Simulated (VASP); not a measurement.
A run of VASP 6.6.1 is set up as follows.

The input INCAR:

```
SYSTEM = I
PREC     = Accurate       ! precision mode
ENCUT    = 520            ! plane-wave cutoff, eV
EDIFF    = 1E-7           ! SCF threshold, eV
ISMEAR   = -1             ! smearing method
SIGMA    = 0.05           ! smearing width, eV
LREAL    = .False.        ! projectors in reciprocal space
LASPH    = .True.         ! aspherical terms in the spheres
NELM     = 100            ! most SCF steps
ALGO     = Normal         ! electronic algorithm
ISIF     = 2              ! what is computed and relaxed
LWAVE    = .False.        ! write WAVECAR
LCHARG   = .True.         ! write CHGCAR
GGA      = CA             ! functional
LELF     = .True.         ! ELF
LVHAR    = .True.       
NBANDS   = 14             ! bands
```

Contents of KPOINTS:

```
regular mesh
0
Gamma
  8 8 8
  0 0 0
```

The input POSCAR:

```
I
1.0
    0.0000000000      3.4897660234      3.4897660234
    3.4897660234      0.0000000000      3.4897660234
    3.4897660234      3.4897660234      0.0000000000
I
2
Direct
   -0.2150000000     -0.0950000000     -0.0950000000
    0.2150000000      0.0950000000      0.0950000000
```

Potentials or basis: VASP PAW LDA potentials, release 64 (I).

Launch:

```console
$ cat potpaw_LDA.64/I/POTCAR > POTCAR
$ mpirun -np 1 vasp_std > vasp.out
```

(1) What does it give for the band gap on the k mesh?

(2) Estimate the pressure.

(3) What does it give for the largest force?

Results:

(1) 0.29 eV (least direct gap 1.57 eV).

(2) 18.6 GPa.

(3) 7.891 eV/Å.

Caveat: the cell differs from its parent crystal (shortest bond scaled by 0.76); the cell stands under pressure; spin-orbit coupling is left out, which moves the levels of the heavy elements; forces of over 1 eV/Å act on the atoms, so gaps and moduli don't describe the material at rest.

The LDA single point behind this (2 atoms in its input) took 46 s on one MPI rank of Intel Xeon 8481C. The host was shared with other jobs.
